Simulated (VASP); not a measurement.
GaSb, 2 atoms in the cell. Symmetry: F-43m, No. 216, cubic system. The conventional cell has a = 6.032 Å, b = 6.032 Å, c = 6.032 Å, α = 90.00°, β = 90.00°, γ = 90.00°. Within 3.4 Å of Ga (site symmetry -43m) lie 4 Sb at 2.61 Å. Within 3.4 Å of Sb (site symmetry -43m) lie 4 Ga at 2.61 Å. 

```yaml
Program: VASP 6.6.1
Task: single point
Functional: PBEsol
Potentials_or_basis: VASP PAW PBE potentials, release 64 (Ga_d, Sb)
Cutoff: 500 eV
k_mesh: 6 × 6 × 6
Occupations: gaussian, width 0.05 eV
Spin: no spin polarisation
Dipole_correction: no
Further_INCAR_settings: ALGO = Normal; EDIFF = 1e-06; NBANDS = 16
```

Potentials or basis: VASP PAW PBE potentials, release 64 (Ga_d, Sb).

The run is started by

```console
$ cat potpaw_PBE.64/Ga_d/POTCAR potpaw_PBE.64/Sb/POTCAR > POTCAR
$ mpirun -np 1 vasp_std > vasp.out
```

Hardware: 1 thread of Intel Xeon 8481C, on a shared host.

Task: Estimate the wall time of this run.

Result: Wall time 8.6 s on 1 thread of Intel Xeon 8481C, on a shared host, peak memory 0.18 GiB. Counts: scf iterations 12, k points 16.
